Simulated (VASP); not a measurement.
TiAl3:

```
Ti Al
1.0
    -1.91111    1.91111    4.28067
     1.91111   -1.91111    4.28067
     1.91111    1.91111   -4.28067
Ti Al
1 3
Direct
  0.00000 0.00000 0.00000
  0.25000 0.75000 0.50000
  0.75000 0.25000 0.50000
  0.50000 0.50000 0.00000
```

* Program: VASP 6.6.1
* Task: relaxation of cell and atoms
* Functional: PBEsol
* Dispersion: D4
* Potentials or basis: VASP PAW PBE potentials, release 64 (Ti_sv, Al)
* Cutoff: 600 eV
* k mesh: 10 × 10 × 10
* Occupations: fermi-dirac, width 0.05 eV
* Spin: no spin polarisation

At the start: pressure -2.3 GPa; volume 15.63 Å³/atom.

**Question.** Where does the relaxation end?

**Answer.** Over 3 steps the energy falls by 2.3 meV/atom and the volume is 15.32 Å³/atom (-2.0 %); space group I4/mmm (No. 139, to 0.1 Å) before and after.

The path:
```csv
step,energy change (eV),largest force (eV/Å),pressure (GPa),volume (Å³)
1,0.0000,0.0000,-2.26,62.54
2,-0.0063,0.0000,1.36,60.57
3,-0.0092,0.0000,0.04,61.26
```

Final structure:
```
CELL_PARAMETERS angstrom
-1.89817 1.89817 4.25073
1.89817 -1.89817 4.25073
1.89817 1.89817 -4.25073
ATOMIC_POSITIONS crystal
Ti 0.00000 0.00000 0.00000
Al 0.25000 0.75000 0.50000
Al 0.75000 0.25000 0.50000
Al 0.50000 0.50000 0.00000
```

Caveat: the PAW data sets were made with another functional, which shifts forces and pressure a little.

Run time: the PBEsol+D4 cell relaxation behind this (4 atoms in its input) took 8.4 min of wall time on one MPI rank of AMD EPYC 9R45 (Zen 5). Command: `mpirun -np 1 vasp_std > vasp.out`. The host was shared, so the time is rough.
